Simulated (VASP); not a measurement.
# Mg3Cd2Te3 (P6/mmm) in VASP: notebook, part 2 of 2

VASP 6.6.1. Earlier steps stand in the parts before.

**3. Relaxation of cell and atoms, PBE**

This run uses another cell than the first one, of 28.27 Å³/atom.

INCAR reads:

```
PREC     = Accurate       # precision mode
ENCUT    = 600            # plane-wave cutoff, eV
EDIFF    = 1E-7           # SCF threshold, eV
ISMEAR   = 0              # smearing method
SIGMA    = 0.2            # smearing width, eV
LREAL    = False          # projectors in reciprocal space
LASPH    = True           # aspherical terms in the spheres
NELM     = 80             # most SCF steps
ALGO     = Fast           # electronic algorithm
ISIF     = 3              # what is computed and relaxed
LWAVE    = False          # write WAVECAR
LCHARG   = False          # write CHGCAR
GGA      = PE             # functional
IBRION   = 2              # ionic algorithm
NSW      = 36             # ionic steps
EDIFFG   = -0.08          # ionic threshold
```

KPOINTS reads:

```
Automatic mesh
0
Gamma
  4 4 2
```

POSCAR reads:

```
Mg3Cd2Te3
1.0
    4.7893308000      0.0000000000      0.0000000000
   -2.3946654000      4.1476821400      0.0000000000
    0.0000000000      0.0000000000     11.3854211700
Mg Cd Te
3 2 3
Direct
    0.0000000000      0.0000000000      0.2969672700
    0.0000000000      0.0000000000      0.7030327300
    0.0000000000      0.0000000000      0.0000000000
    0.3333333300      0.6666666700      0.5000000000
    0.6666666700      0.3333333300      0.5000000000
    0.3333333300      0.6666666700      0.0000000000
    0.6666666700      0.3333333300      0.0000000000
    0.0000000000      0.0000000000      0.5000000000
```

Potentials or basis: VASP PAW PBE potentials, release 64 (Mg, Cd, Te).

The run is started by

```
$ cat potpaw_PBE.64/Mg/POTCAR potpaw_PBE.64/Cd/POTCAR potpaw_PBE.64/Te/POTCAR > POTCAR
$ mpirun -np 1 vasp_std > vasp.out
```

OUTCAR:

```text
PREC = Accurate
   ENCUT = 600
   EDIFF = 1E-7
   ISMEAR = 0
   LREAL = False
   LASPH = True
   NELM = 80
   ISIF = 3
   GGA = PE
   IBRION = 2
   NSW = 36
   EDIFFG = -0.08

 ion  position               nearest neighbor table
   1  0.000  0.000  0.297-   8 2.31   3 3.38   5 3.60   4 3.60   5 3.60   4 3.60   5 3.60   4 3.60

   2  0.000  0.000  0.703-   8 2.31   3 3.38   5 3.60   4 3.60   5 3.60   4 3.60   5 3.60   4 3.60

   3  0.000  0.000  0.000-   6 2.77   7 2.77   7 2.77   6 2.77   7 2.77   6 2.77   1 3.38   2 3.38

   4  0.333  0.667  0.500-   8 2.77   5 2.77   5 2.77   8 2.77   8 2.77   5 2.77   1 3.60   2 3.60
                             1 3.60   2 3.60   1 3.60   2 3.60
   5  0.667  0.333  0.500-   8 2.77   4 2.77   4 2.77   8 2.77   8 2.77   4 2.77   1 3.60   2 3.60
                             2 3.60   1 3.60   2 3.60   1 3.60
[... 309 lines left out ...]

[... ionic steps 4 to 7 ...]

--------------------------------------- Ionic step        8  -------------------------------------------

 number of electron      48.0000006 magnetization

------------------------ aborting loop because EDIFF is reached ----------------------------------------
[... 79 lines left out ...]
--------------------------------------- Ionic step       10  -------------------------------------------

 number of electron      48.0000002 magnetization

 Free energy of the ion-electron system (eV)
  ---------------------------------------------------
  ext. energy  EPLUGINS =         0.00000000
  ---------------------------------------------------
  free energy    TOTEN  =       -12.91203045 eV

  energy without entropy =      -12.71142991  energy(sigma->0) =      -12.81173018

 E-fermi :   1.8600     XC(G=0):  -7.5453

 val. band max:        1.8452413710   @ k =   0.2500   0.0000   0.5000
 cond. band min:       1.9113353060   @ k =   0.0000   0.0000   0.5000
 fundamental gap:      0.0660939350
 Fermi energy:         1.8600272499

 k-point     1 :       0.0000    0.0000    0.0000
  band No.  band energies     occupation
      1      -9.9922      2.00000
      2      -9.8981      2.00000
      3      -7.1866      2.00000
      4      -6.8140      2.00000
      5      -6.8140      2.00000
      6      -6.7885      2.00000
[... 280 lines left out ...]
  FREE ENERGIE OF THE ION-ELECTRON SYSTEM (eV)
  ---------------------------------------------------
  free  energy   TOTEN  =       -12.9120304545 eV

  energy  without entropy=      -12.7114299146  energy(sigma->0) =      -12.81173018

 reached required accuracy - stopping structural energy minimisation
```

OSZICAR:

```text
N       E                     dE             d eps       ncg     rms          rms(c)
DAV:   1     0.316616134948E+03    0.31662E+03   -0.21597E+04   464   0.155E+03
DAV:   2     0.161082032721E+02   -0.30051E+03   -0.28759E+03   512   0.313E+02
DAV:   3    -0.811620541485E+01   -0.24224E+02   -0.23572E+02   566   0.818E+01
[... 158 lines left out ...]
RMM:  10    -0.129120274992E+02   -0.98293E-06   -0.10483E-05   472   0.137E-02    0.114E-02
RMM:  11    -0.129120301994E+02   -0.27002E-05   -0.31308E-06   470   0.837E-03    0.621E-03
RMM:  12    -0.129120305865E+02   -0.38707E-06   -0.10405E-06   361   0.427E-03    0.332E-03
RMM:  13    -0.129120304260E+02    0.16049E-06   -0.55997E-07   347   0.261E-03    0.234E-03
RMM:  14    -0.129120304545E+02   -0.28439E-07   -0.24610E-07   260   0.150E-03
  10 F= -.12912030E+02 E0= -.12811730E+02  d E =-.189986E-01
```

Wall time 11 min (1 thread of Intel Xeon Platinum 8559C (Emerald Rapids), shared host); peak memory 0.47 GiB.

What came out:

| Quantity | Value |
| --- | --- |
| Free energy | -12.9120 eV |
| Relaxed volume | 38.96 Å³/atom |
| Relaxed cell | a = 5.589 Å, b = 5.589 Å, c = 11.524 Å, α = 90.00°, β = 90.00°, γ = 120.00° |
| Space group after relaxing (to 0.1 Å) | P6/mmm (No. 191) |
| Energy gained by relaxing | 715.0 meV/atom |
| Ionic steps | 10 |
| Pressure after relaxing | 0.0 GPa |
| Largest force after relaxing | 0.060 eV/Å |
| Band gap on the k mesh | zero (bands 24 and 25 overlap by 0.16 eV) |

Forces on the atoms (eV/Å):
```
Mg   0.000  0.000  0.060
Mg   0.000  0.000 -0.060
Mg   0.000  0.000  0.000
Cd   0.000  0.000  0.000
Cd   0.000  0.000  0.000
Te   0.000  0.000  0.000
Te   0.000  0.000  0.000
Te   0.000  0.000  0.000
```

Stress tensor (GPa, compression positive):
```
 0.07  0.00  0.00
 0.00  0.07  0.00
 0.00  0.00 -0.04
```

The path:
```csv
step,energy change (eV),largest force (eV/Å),pressure (GPa),volume (Å³)
1,0.0000,5.2821,19.17,226.17
2,-5.1782,0.5927,-0.95,355.62
3,-5.1815,0.8850,0.05,330.39
4,-5.2035,0.7462,-0.42,341.50
5,-5.2758,0.7291,-0.37,336.95
6,-5.4779,0.6315,-0.13,323.45
7,-5.6709,0.0624,0.89,297.18
8,-5.6918,0.3380,0.28,306.89
9,-5.7008,0.1862,0.49,303.51
10,-5.7198,0.0603,0.03,311.72
```

Final structure:
```
Mg Cd Te
1.0
     5.58878    0.00000    0.00000
    -2.79439    4.84003    0.00000
     0.00000    0.00000   11.52388
Mg Cd Te
3 2 3
Direct
  0.00000 0.00000 0.24473
  0.00000 0.00000 0.75527
  0.00000 0.00000 0.00000
  0.33333 0.66667 0.50000
  0.66667 0.33333 0.50000
  0.33333 0.66667 0.00000
  0.66667 0.33333 0.00000
  0.00000 0.00000 0.50000
```

Caveat: the k points lie up to 0.32 Å⁻¹ apart in the final cell; the volume moved by over 15 % at a fixed basis, so the end points are rough; semilocal functionals underestimate gaps, and a narrow one can read as zero; spin-orbit coupling is left out, which moves the levels of the heavy elements; the relaxation stopped at a loose force limit of 0.08 eV/Å, so its end isn't a converged minimum.

The gap in the log of VASP goes by the Fermi energy; the results here count the filled bands.